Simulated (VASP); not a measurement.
Here is a VASP 6.6.1 calculation.

File INCAR:

```
PREC = Accurate
ENCUT = 600
EDIFF = 1E-6
ISMEAR = 0
SIGMA = 0.05
LREAL = F
LASPH = T
NELM = 100
ALGO = Normal
ISIF = 4
LWAVE = F
LCHARG = F
GGA = PS
IBRION = 2
NSW = 60
EDIFFG = -0.01
```

Contents of KPOINTS:

```
Automatic mesh
0
Gamma
  10 10 10
```

File POSCAR:

```
ThGe3
1.0
   -2.0917824678      2.0917824678      4.7925328828
    2.0917824678     -2.0917824678      4.7925328828
    2.0917824678      2.0917824678     -4.7925328828
Th Ge
1 3
Direct
    0.0000000000      0.0000000000      0.0000000000
    0.5000000000      0.5000000000      0.0000000000
    0.7500000000      0.2500000000      0.5000000000
    0.2500000000      0.7500000000      0.5000000000
```

Potentials or basis: VASP PAW PBE potentials, release 64 (Th, Ge_d).

Launch:

```sh
$ cat potpaw_PBE.64/Th/POTCAR potpaw_PBE.64/Ge_d/POTCAR > POTCAR
$ mpirun -np 1 vasp_std > vasp.out
```

(1) Predict the band gap on the k mesh.

Answers

(1) zero (bands 27 and 28 overlap by 1.02 eV).

Caveat: spin-orbit coupling is left out, which moves the levels of the heavy elements.

Timing: the PBEsol cell relaxation behind this (4 atoms in its input) took 16 min (wall time) on one MPI rank of AMD EPYC 9R14 (Zen 4). The host was shared, so the time is rough.
